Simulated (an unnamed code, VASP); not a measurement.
**InGa3P4 in VASP and in the unnamed code**

```xyz
8
Lattice="3.9273 0.0000 0.0000 0.0000 3.9273 0.0000 0.0000 0.0000 11.1772" Properties=species:S:1:pos:R:3 pbc="T T T"
Ga    0.0000    0.0000    8.4947
Ga    1.9636    1.9636    0.0000
Ga    0.0000    0.0000    2.6825
P     0.0000    1.9636    9.8368
P     1.9636    0.0000    1.3404
P     0.0000    1.9636    4.0095
P     1.9636    0.0000    7.1678
In    1.9636    1.9636    5.5886
```

Alike in both runs: task single point; functional PBE; k mesh 6 × 6 × 2; occupations fermi-dirac, width 0.02 eV; no spin polarisation.

|  | VASP | unnamed code |
| --- | --- | --- |
| version | VASP 6.6.1 | unnamed code |
| potentials or method | VASP PAW PBE potentials, release 64 (Ga_d, P, In_d) | plane waves, PAW |
| plane-wave cutoff (eV) | 520 | 420 |
| valence electrons in the cell | 72 | 72 |

|  | VASP | unnamed code | unnamed code less VASP |
| --- | --- | --- | --- |
| gap on the k mesh at the Fermi level (eV) | 1.30 | 1.31 | +0.003 |
| pressure (GPa) | 2.2 | 2.2 | +0.02 |
| rms of the force components (eV/Å) | 0.006 | 0.005 | -0.0009 |

Run times:

|  | VASP | unnamed code |
| --- | --- | --- |
| wall time | not given | 15 s |
| run on | 1 core | 4 threads |
| processor | Intel Xeon Platinum 8488C (Sapphire Rapids) | Arm Neoverse V1 |
| launch command | `mpirun -np 1 vasp_std > vasp.out` | `dft run input.yaml --threads 4 --pin off --max-ram 6451MiB --backend cpu --events-out ev --progress --plain --runs-dir out` |

Each run was timed once on a shared host, so it is rough. A time includes anything else that the run computed. The unnamed code was a development build.
